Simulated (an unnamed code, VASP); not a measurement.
## One calculation of PPt, two programs

POSCAR

```
PPt
1.0
    0.0000000000      2.6616641766      2.6616641766
    2.6616641766      0.0000000000      2.6616641766
    2.6616641766      2.6616641766      0.0000000000
Pt P
1 1
Direct
    0.0000000000      0.0000000000      0.0000000000
    0.2500000000      0.2500000000      0.2500000000
```

File INCAR.step1:

```
ALGO = Normal
EDIFF = 1E-5
ENCUT = 630
GGA = PE
GGA_COMPAT = F
ISMEAR = -5
LASPH = T
LCHARG = F
LDAU = T
LDAUJ = 0 0
LDAUL = 2 -1
LDAUTYPE = 2
LDAUU = 5 0
LMAXMIX = 4
LREAL = F
LWAVE = T
NBANDS = 18
NELM = 200
PREC = Accurate
SIGMA = 0.1
```

INCAR.step2

```
ALGO = Normal
EDIFF = 1E-6
ENCUT = 630
GGA_COMPAT = F
ISIF = 2
ISMEAR = -5
ISTART = 1
LASPH = T
LCHARG = T
LDAU = T
LDAUJ = 0 0
LDAUL = 2 -1
LDAUPRINT = 1
LDAUTYPE = 2
LDAUU = 5 0
LELF = T
LMAXMIX = 4
LMIXTAU = T
LREAL = F
LVHAR = T
LWAVE = F
METAGGA = R2SCAN
NBANDS = 18
NELM = 200
PREC = Accurate
SIGMA = 0.1
```

KPOINTS

```
k-points
0
Gamma
  12 12 12
```

Input for the unnamed code:

```yaml
crystal:
  lattice:
    - [0.0, 2.6616641766, 2.6616641766]
    - [2.6616641766, 0.0, 2.6616641766]
    - [2.6616641766, 2.6616641766, 0.0]
  atoms:
    - { symbol: Pt, position: [0.0, 0.0, 0.0] }
    - { symbol: P, position: [0.25, 0.25, 0.25] }
basis:
  ecutwfc: 500
  ecutrho_ratio: 4
kpoints:
  mp_grid: { grid: [12, 12, 12] }
hamiltonian:
  xc: r2scan
  hubbard: { sites: [{ species: Pt, l: d, u_eff: 5.0 }], double_counting: fll }
scf:
  occupations: { method: tetrahedron }
output:
  forces: true
  stress: true
```

Alike in both runs: task single point; functional r2SCAN; k mesh 12 × 12 × 12; occupations tetrahedron; no spin polarisation; Hubbard terms Pt d U = 5.0 eV.

```csv
,VASP,unnamed code
version,VASP 6.6.1,unnamed code
potentials or method,"VASP PAW PBE potentials, release 64 (Pt_sv_GW, P)","scalar-relativistic, plane waves, PAW"
plane-wave cutoff (eV),630,500
valence electrons in the cell,23,23
```

```tsv
	VASP	unnamed code	unnamed code less VASP
gap on the k mesh at the Fermi level (eV)	none	none	-
pressure (GPa)	-2.9	0.8	+3.67
```

VASP's potentials were made for PBE, not for r2SCAN. The programs project onto different local orbitals, so the same U acts differently, and such runs can settle in different states. A gap of «none» marks a metal or a gap that the smearing closes. The unnamed code's warnings: band table not solved further, filled band counts differ across k points, tetrahedron derivatives may miss energy slope.

Neither program's run includes spin-orbit coupling.

Run times:

|  | unnamed code | VASP |
| --- | --- | --- |
| wall time | 5.1 s | not given |
| run on | 2 threads | 1 core |
| processor | Arm Neoverse V2 | Intel Xeon Platinum 8488C (Sapphire Rapids) |
| launch command | `dft run input.yaml --threads 2 --pin off --max-ram 2662MiB --backend cpu --events-out ev --progress --plain --runs-dir out` | `mpirun -np 1 vasp_std > vasp.out` |

Each run was timed once on a host shared with other jobs, which can slow it. A time includes anything else that the run computed. The unnamed code was a development build. These times show the scale of the cost.
